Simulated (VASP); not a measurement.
Write the native input for VASP 6.6.1 that does the following.

| Item | Value |
| --- | --- |
| Task | single point |
| Functional | PBEsol |
| Potentials or basis | VASP PAW PBE potentials, release 64 (Si, Ni) |
| Cutoff | 600 eV |
| k mesh | 4 × 4 × 4 |
| Occupations | methfessel-paxton, width 0.1 eV |
| Spin | no spin polarisation |
| Dipole correction | no |
| Further INCAR settings | ALGO = Normal; EDIFF = 1e-06; NBANDS = 70 |

The structure of SiNi lies in POSCAR:

```
SiNi
1.0
    0.0000000000      3.3970617449      5.5985038578
    5.1384089436      0.0000000000      5.5985038578
    5.1384089436      3.3970617449      0.0000000000
Si Ni
8 8
Direct
    0.2574661397      0.3283717863      0.4925338603
    0.7574661397      0.8283717863      0.9925338603
    0.2425338603      0.1716282137      0.0074661397
    0.7425338603      0.6716282137      0.5074661397
    0.1716282137      0.7425338603      0.5783717863
    0.6716282137      0.2425338603      0.0783717863
    0.3283717863      0.7574661397      0.9216282137
    0.8283717863      0.2574661397      0.4216282137
    0.2150833354      0.4734900666      0.0349166646
    0.7150833354      0.9734900666      0.5349166646
    0.2849166646      0.0265099334      0.4650833354
    0.7849166646      0.5265099334      0.9650833354
    0.0265099334      0.7849166646      0.2234900666
    0.5265099334      0.2849166646      0.7234900666
    0.4734900666      0.7150833354      0.2765099334
    0.9734900666      0.2150833354      0.7765099334
```

The input as run:

INCAR

```
SYSTEM = SiNi
  ALGO = Normal
  EDIFF = 1E-6
  ENCUT = 600
  GGA = PS
  GGA_COMPAT = .FALSE.
  ISIF = 2
  ISMEAR = 1
  LASPH = .TRUE.
  LCHARG = .TRUE.
  LELF = .TRUE.
  LREAL = .FALSE.
  LVHAR = .TRUE.
  LWAVE = .FALSE.
  NBANDS = 70
  NELM = 120
  PREC = Accurate
  SIGMA = 0.1
```

KPOINTS

```
k-points
0
G
  4 4 4
  0 0 0
```

Potentials or basis: VASP PAW PBE potentials, release 64 (Si, Ni).

The run is started by

```console
$ cat potpaw_PBE.64/Si/POTCAR potpaw_PBE.64/Ni/POTCAR > POTCAR
$ mpirun -np 1 vasp_std > vasp.out
```

Results of the run:

```json
{
 "Pressure": "-5.9 GPa",
 "Largest force": "0.059 eV/Å",
 "Band gap on the k mesh": "zero (bands 56 and 57 overlap by 0.45 eV)"
}
```

Caveat: the cell stands under tension; the PAW data sets were made with another functional, which shifts forces and pressure a little.

Run time: 10 min on 1 thread of Oxide Virtual Turin-like Processor, on a shared host, peak memory 0.5 GiB.
